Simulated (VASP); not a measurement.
Input of a VASP 6.6.1 run:

POSCAR

```
Al2Cu
1.0
   -1.9969471540      1.9969471540      2.8669875134
    1.9969471540     -1.9969471540      2.8669875134
    1.9969471540      1.9969471540     -2.8669875134
Al Cu
2 1
Direct
    0.7500000000      0.2500000000      0.5000000000
    0.2500000000      0.7500000000      0.5000000000
    0.5000000000      0.5000000000      0.0000000000
```

Contents of INCAR.step1:

```
SYSTEM = Al2Cu
PREC = Accurate
ENCUT = 520
ISMEAR = 0
SIGMA = 0.15
LREAL = .False.
LASPH = .True.
NELM = 100
NBANDS = 16
GGA = PE
ALGO = Normal
EDIFF = 1E-4
LWAVE = .True.
LCHARG = .False.
```

File INCAR.step2:

```
SYSTEM = Al2Cu
PREC = Accurate
ENCUT = 520
EDIFF = 1E-6
ISMEAR = 0
SIGMA = 0.15
LREAL = .False.
LASPH = .True.
NELM = 100
ALGO = Normal
ISIF = 2
LWAVE = .False.
LCHARG = .False.
METAGGA = R2SCAN
LMIXTAU = .True.
NBANDS = 16
ISTART = 1
```

File KPOINTS:

```
Automatic mesh
0
Gamma
  16 16 16
  0 0 0
```

Potentials or basis: VASP PAW PBE potentials, release 64 (Al, Cu).

The run is started by

```sh
$ cat potpaw_PBE.64/Al/POTCAR potpaw_PBE.64/Cu/POTCAR > POTCAR
$ cp INCAR.step1 INCAR
$ mpirun -np 1 vasp_std > vasp.out
$ cp INCAR.step2 INCAR
$ mpirun -np 1 vasp_std > vasp.out
```

**Question.** Estimate the band gap on the k mesh.

**Answer.** Zero (an odd number of electrons rules out a gap without spin polarisation).

**Question.** Predict the pressure.

**Answer.** 3.3 GPa.

Stress tensor (GPa, compression positive):
```
3.87 0.00 0.00
0.00 3.87 0.00
0.00 0.00 2.11
```

Caveat: the cell differs from its parent crystal (strain -0.015 along x and y, +0.000 along z); the cell stands under pressure; the PAW data sets were made with another functional, which shifts forces and pressure a little.

Time and hardware: the r2SCAN single point behind this (3 atoms in its input) took 16 min on one MPI rank of Intel Xeon 6975P-C (Granite Rapids). The host was shared with other jobs, which can slow a run.
